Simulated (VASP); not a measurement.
# Cr (I4/mmm) in VASP: notebook, part 2 of 2

VASP 6.6.1. Earlier steps stand in the parts before.

## (4) Relaxation of shape and atoms at fixed volume, PBE (volume scaled by 0.97)

Contents of INCAR:

```
  PREC = Accurate
  ENCUT = 500
  EDIFF = 1E-7
  ISMEAR = 0
  SIGMA = 0.1
  LREAL = F
  LASPH = T
  NELM = 120
  ALGO = Normal
  ISIF = 4
  LWAVE = F
  LCHARG = F
  GGA = PE
  IBRION = 2
  NSW = 50
  EDIFFG = -0.01
  GGA_COMPAT = F
  NELMIN = 4
```

Contents of KPOINTS:

```
Automatic mesh
0
Gamma
  18 18 10
```

Contents of POSCAR:

```
Cr
1.0
    1.4094042224     -1.4094042224      1.4102938979
   -1.4094042224      1.4094042224      1.4102938979
   -2.8190341825     -2.8190341825      0.0000000000
Cr
2
Direct
    0.0000000000      0.0000000000      0.0000000000
    0.5000000000      0.5000000000      0.5000000000
```

Potentials or basis: VASP PAW PBE potentials, release 64 (Cr_pv).

The run is started by

```sh
cat potpaw_PBE.64/Cr_pv/POTCAR > POTCAR
mpirun -np 1 vasp_std > vasp.out
```

OUTCAR:

```text
PREC = Accurate
   ENCUT = 500
   EDIFF = 1E-7
   ISMEAR = 0
   LREAL = F
   LASPH = T
   NELM = 120
   ISIF = 4
   GGA = PE
   IBRION = 2
   NSW = 50
   EDIFFG = -0.01
   NELMIN = 4

 ion  position               nearest neighbor table
   1  0.000  0.000  0.000-   2 2.44   2 2.44   2 2.44   2 2.44   2 2.82   2 2.82   2 2.82   2 2.82

   2  0.500  0.500  0.500-   1 2.44   1 2.44   1 2.44   1 2.44   1 2.82   1 2.82   1 2.82   1 2.82

  LATTYP: Found a base centered orthorhombic cell.
 ALAT       =     2.8205877958
 B/A-ratio  =     1.4133214142
 C/A-ratio  =     1.4134345967

  Lattice vectors:

 A1 = (   1.4094042224,  -1.4094042224,   1.4102938979)
 A2 = (  -1.4094042224,   1.4094042224,   1.4102938979)
 A3 = (  -2.8190341825,  -2.8190341825,   0.0000000000)

Analysis of symmetry for initial positions (statically):
=====================================================================
 Subroutine PRICEL returns following result:

  LATTYP: Found a face centered orthorhombic cell.
 ALAT       =     2.8205877958
 B/A-ratio  =     1.4133214142
 C/A-ratio  =     1.4134345967

[... 183 lines left out ...]
  ext. energy  EPLUGINS =         0.00000000
  ---------------------------------------------------
  free energy    TOTEN  =       -19.01702065 eV

  energy without entropy =      -19.00976867  energy(sigma->0) =      -19.01339466

 E-fermi :  11.4310     XC(G=0): -13.8508

 val. band max:       11.4273326490   @ k =   0.2222   0.1111   0.1000
 cond. band min:      11.4372117807   @ k =  -0.4444   0.0556   0.5000
 fundamental gap:      0.0098791317
 Fermi energy:        11.4310275499

 k-point     1 :       0.0000    0.0000    0.0000
  band No.  band energies     occupation
      1     -32.2819      2.00000
      2     -31.5927      2.00000
      3     -31.2860      2.00000
      4     -31.2783      2.00000
      5     -31.2776      2.00000
      6     -31.2754      2.00000
[... 433 lines left out ...]
      3     -31.5975      2.00000
      4     -31.3925      2.00000
      5     -31.3237      2.00000
      6     -31.3095      2.00000
[... 8 lines left out ...]
     15      12.3939      0.00000
     16      12.5254      0.00000

 [... further k-points ...]
[... 5 lines left out ...]
  --------------------------------------------------------------------------------------
  -------------------------------------------------------------------------------------
  Total        1.0786136      1.0786136      1.0724599      0.0012854      0.0000000     -0.0000000
  in kB       77.1029415     77.1029415     76.6630510      0.0918841      0.0000000     -0.0000000
  external PRESSURE =      76.9563113 kB  Pullay stress =       0.0000000 kB

 VOLUME and BASIS-vectors are now :
 -----------------------------------------------------------------------------
  energy-cutoff  :      500.00
  volume of cell :       22.41
      direct lattice vectors                 reciprocal lattice vectors
     1.409404222 -1.409404222  1.410293898     0.177379914 -0.177379914  0.354536030
    -1.409404222  1.409404222  1.410293898    -0.177379914  0.177379914  0.354536030
    -2.819034182 -2.819034182  0.000000000    -0.177365710 -0.177365710  0.000000000

 POSITION                                       TOTAL-FORCE (eV/Angst)
 -----------------------------------------------------------------------------------
      0.00000      0.00000      0.00000        -0.000000     -0.000000      0.000000
     -1.40952     -1.40952      1.41029         0.000000      0.000000     -0.000000
 -----------------------------------------------------------------------------------
    total drift:                                0.000000     -0.000000     -0.000000

  FREE ENERGIE OF THE ION-ELECTRON SYSTEM (eV)
  ---------------------------------------------------
  free  energy   TOTEN  =       -19.0170206460 eV

  energy  without entropy=      -19.0097686735  energy(sigma->0) =      -19.01339466

 reached required accuracy - stopping structural energy minimisation
```

OSZICAR:

```text
N       E                     dE             d eps       ncg     rms          rms(c)
DAV:   1     0.226111106160E+03    0.22611E+03   -0.14108E+04 17496   0.181E+03
DAV:   2    -0.142844837643E+02   -0.24040E+03   -0.23855E+03 18360   0.496E+02
DAV:   3    -0.221509301568E+02   -0.78664E+01   -0.77957E+01 22760   0.102E+02
DAV:   4    -0.222620462623E+02   -0.11112E+00   -0.11100E+00 21000   0.121E+01
DAV:   5    -0.222647782012E+02   -0.27319E-02   -0.27315E-02 24232   0.152E+00    0.189E+01
DAV:   6    -0.190623496089E+02    0.32024E+01   -0.18112E+01 18784   0.518E+01    0.252E+00
DAV:   7    -0.190370577382E+02    0.25292E-01   -0.18429E-01 19528   0.471E+00    0.154E+00
DAV:   8    -0.190172118017E+02    0.19846E-01   -0.22086E-02 23904   0.206E+00    0.213E-01
DAV:   9    -0.190170766887E+02    0.13511E-03   -0.31086E-03 20456   0.601E-01    0.110E-01
DAV:  10    -0.190170346719E+02    0.42017E-04   -0.82380E-05 24672   0.795E-02    0.424E-02
DAV:  11    -0.190170175073E+02    0.17165E-04   -0.12121E-04 19176   0.134E-01    0.198E-03
DAV:  12    -0.190170201184E+02   -0.26111E-05   -0.12920E-06 20704   0.129E-02    0.159E-03
DAV:  13    -0.190170203613E+02   -0.24292E-06   -0.12155E-07 10976   0.393E-03    0.342E-04
DAV:  14    -0.190170206048E+02   -0.24351E-06   -0.23026E-08  8976   0.141E-03    0.187E-04
DAV:  15    -0.190170206460E+02   -0.41241E-07   -0.42837E-09  8824   0.636E-04
   1 F= -.19017021E+02 E0= -.19013395E+02  d E =-.190170E+02
```

Run time: 3.9 min. Hardware: 1 thread of Intel Xeon 8259CL, shared host; peak memory 0.27 GiB.

Results:

| Item | Value |
| --- | --- |
| Free energy | -19.0170 eV |
| Pressure after relaxing | 7.7 GPa |
| Band gap on the k mesh | zero (band 12 reaches 12.76 eV, above the bottom of band 13 at 10.78 eV) |

Final structure:
```
Cr
1.0
     1.40940   -1.40940    1.41029
    -1.40940    1.40940    1.41029
    -2.81903   -2.81903    0.00000
Cr
2
Direct
  0.00000 0.00000 0.00000
  0.50000 0.50000 0.50000
```

Levels at points of the mesh, in eV from the Fermi level:
| k point | band 9 | band 10 | band 11 | band 12 | band 13 | band 14 | band 15 | band 16 |
| --- | --- | --- | --- | --- | --- | --- | --- | --- |
| (0.00, 0.00, 0.00) | -2.59 | -0.98 | -0.97 | -0.97 | 1.16 | 1.16 | 1.17 | 1.18 |
| (0.50, 0.00, 0.00) | -2.51 | -2.51 | -1.70 | -1.70 | 0.94 | 0.94 | 1.66 | 1.66 |
| (0.50, 0.50, 0.00) | -4.52 | -2.59 | 1.17 | 1.18 | 1.52 | 2.53 | 2.53 | 2.53 |
| (0.00, 0.00, 0.50) | -1.84 | -1.84 | -1.29 | -1.29 | 0.76 | 0.76 | 0.82 | 0.82 |
| (0.50, 0.00, 0.50) | -2.58 | -2.58 | 1.17 | 1.17 | 1.17 | 1.17 | 1.52 | 1.52 |
| (0.50, 0.50, 0.50) | -2.92 | -2.92 | -0.54 | -0.54 | 0.38 | 0.38 | 2.73 | 2.73 |

Caveat: the relaxation stopped at its first step, so nothing moved; the run has no spin polarisation. Spin polarisation is off, so any magnetic state and its effect on volume and gap are missing.

## (5) The runs side by side

| cell | gap on the mesh (eV) | pressure (GPa) |
| --- | --- | --- |
| relaxed from a = 2.390, b = 2.390, c = 3.903 Å, angles 90.0, 90.0, 109.4°, 2 atoms | none | 28.9 |
| relaxed from a = 2.416, b = 2.416, c = 3.945 Å, angles 90.0, 90.0, 109.4°, 2 atoms | none | 17.5 |
| relaxed from a = 2.442, b = 2.442, c = 3.987 Å, angles 90.0, 90.0, 109.4°, 2 atoms | none | 7.7 |

Alike in all rows: task relaxation of shape and atoms at fixed volume; level PBE; potentials or basis VASP PAW PBE potentials, release 64 (Cr_pv); no spin polarisation; k mesh 18 × 18 × 10; cutoff (eV) 500; smearing gaussian 0.1 eV.

Caveats: the run has no spin polarisation; the relaxation stopped at its first step, so nothing moved (some runs).

Absolute energies hang on the potentials; compare differences alone.
